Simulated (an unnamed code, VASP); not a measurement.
# Two plane-wave programs on CsGd2

Contents of INCAR:

```
PREC = Accurate
ENCUT = 600
EDIFF = 1E-7
ISMEAR = 0
SIGMA = 0.1
LREAL = False
LASPH = True
NELM = 150
ALGO = Normal
ISIF = 3
LWAVE = False
LCHARG = False
ISPIN = 2
MAGMOM = 0 8.22 8.22
LORBIT = 11
LMAXMIX = 6
GGA = PE
IBRION = 2
NSW = 90
EDIFFG = -0.04
```

KPOINTS

```
Automatic mesh
0
Gamma
  3 3 6
```

Contents of POSCAR:

```
CsGd2
1.0
    6.5178881113      0.0000000000      0.0000000000
   -3.2589440557      5.6446566834      0.0000000000
    0.0000000000      0.0000000000      3.5961258161
Cs Gd
1 2
Direct
    0.0000000000      0.0000000000      0.0000000000
    0.3333333333      0.6666666667      0.5000000000
    0.6666666667      0.3333333333      0.5000000000
```

Input for the unnamed code:

```yaml
crystal:
  lattice:
    - [6.5178881113, 0.0, 0.0]
    - [-3.2589440557, 5.6446566834, 0.0]
    - [0.0, 0.0, 3.5961258161]
  atoms:
    - { symbol: Cs, position: [0.0, 0.0, 0.0] }
    - { symbol: Gd, position: [0.3333333333, 0.6666666667, 0.5], spin: 8.22 }
    - { symbol: Gd, position: [0.6666666667, 0.3333333333, 0.5], spin: 8.22 }
basis:
  ecutwfc: 420
kpoints:
  mp_grid: { grid: [3, 3, 6] }
hamiltonian:
  xc: pbe
scf:
  occupations: { method: gaussian, width: 0.1 }
  lower_state_search: "off"
output:
  forces: true
  stress: true
  eigenvalues: true
  populations: true
magnetization:
  spin_polarized: true
relax:
  adjacent_minimum: "off"
  f_tol: 0.04
  max_steps: 70
  cell: { stress_tol: 0.4 }
```

Change from the starting cell: species swapped into the TbCd2 type (P6/mmm, No. 191).

Alike in both runs: task relaxation of cell and atoms; functional PBE; k mesh 3 × 3 × 6; occupations gaussian, width 0.1 eV; collinear spin.

```csv
,VASP,unnamed code
version,VASP 6.6.1,unnamed code
potentials or method,"VASP PAW PBE potentials, release 64 (Cs_sv, Gd)","scalar-relativistic, plane waves, PAW"
plane-wave cutoff (eV),600,420
valence electrons in the cell,45,45
```

```csv
,VASP,unnamed code,unnamed code less VASP
"gap on the k mesh at the Fermi level, each at its own relaxed structure (eV)",none,none,-
net moment per atom (μB),5.47,5.47,-0.001
size of the moment on the site where the two differ most (μB),7.09,7.53,+0.444
relaxed volume (Å³/atom),44.47,44.24,-0.229
relaxed length of the cell vector where the two differ most in proportion (Å),3.643,3.615,-0.0281
```

Site moments also hang on the region over which each program counts them. A gap of «none» marks a metal or a gap that the smearing closes.

The k mesh is coarse, so the values compare programs but aren't converged. Spin-orbit coupling is off throughout.

Time and hardware:

|  | unnamed code | VASP |
| --- | --- | --- |
| wall time | 32 s | not given |
| run on | 1 thread | 1 core |
| processor | AMD EPYC 7R43 (Zen 3) | AMD EPYC 9R45 (Zen 5) |
| launch command | `dft run input.yaml --threads 1 --pin off --max-ram 2560MiB --backend cpu --events-out ev --progress --plain --runs-dir out` | `mpirun -np 1 vasp_std > vasp.out` |

Each run was timed once on a host shared with other jobs, which can slow it. The unnamed code's time covers its whole relaxation, of 3 steps. The unnamed code was a development build.
